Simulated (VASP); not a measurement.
Write the native input for VASP 6.6.1 that does the following.

```yaml
Task: single point
Functional: PBE
Potentials_or_basis: VASP PAW PBE potentials, release 64 (Si, Mo_sv)
Cutoff: 400 eV
k_mesh: 10 × 10 × 1
Occupations: methfessel-paxton, width 0.1 eV
Spin: no spin polarisation
Dipole_correction: yes
Further_INCAR_settings: ALGO = Normal; EDIFF = 1e-06; NBANDS = 31; NELMDL = -8
```

The structure of Si2Mo lies in POSCAR:

```
Si2Mo
1.0
    3.2165956332      0.0000000000      0.0000000000
    0.0000000000      3.2165956332      0.0000000000
    0.0000000000      0.0000000000     24.2256474026
Si Mo
4 2
Direct
    0.0000000000      0.0000000000      0.2476713997
    0.0000000000      1.0000000000      0.3513781190
    0.5000000000      0.5000000000      0.4045944457
    0.5000000000      0.5000000000      0.5126128416
    0.5000000000      0.5000000000      0.2974307374
    0.0000000000      0.0000000000      0.4567135353
```

These files were run (other wordings do the same):

INCAR

```
SYSTEM = Si2Mo
  ALGO = Normal
  DIPOL = 0.5 0.5 0.378
  EDIFF = 1E-6
  ENCUT = 400
  GGA = PE
  GGA_COMPAT = .False.
  IDIPOL = 3
  ISIF = 2
  ISMEAR = 1
  LASPH = .True.
  LCHARG = .True.
  LDIPOL = .True.
  LELF = .True.
  LREAL = .False.
  LVACPOTAV = .True.
  LVHAR = .True.
  LWAVE = .False.
  NBANDS = 31
  NELM = 120
  NELMDL = -8
  PREC = Accurate
  SIGMA = 0.1
```

KPOINTS

```
k-points
0
Gamma
  10 10 1
  0 0 0
```

Potentials or basis: VASP PAW PBE potentials, release 64 (Si, Mo_sv).

Command:

```sh
$ cat potpaw_PBE.64/Si/POTCAR potpaw_PBE.64/Mo_sv/POTCAR > POTCAR
$ mpirun -np 1 vasp_std > vasp.out
```

Results of the run:

```yaml
Largest_force: 0.701 eV/Å
Band_gap_on_the_k_mesh: zero (bands 22 and 23 overlap by 0.85 eV)
```

It took 3.1 min on 1 thread of Intel Xeon 8481C, with other jobs on the host, peak memory 0.33 GiB.
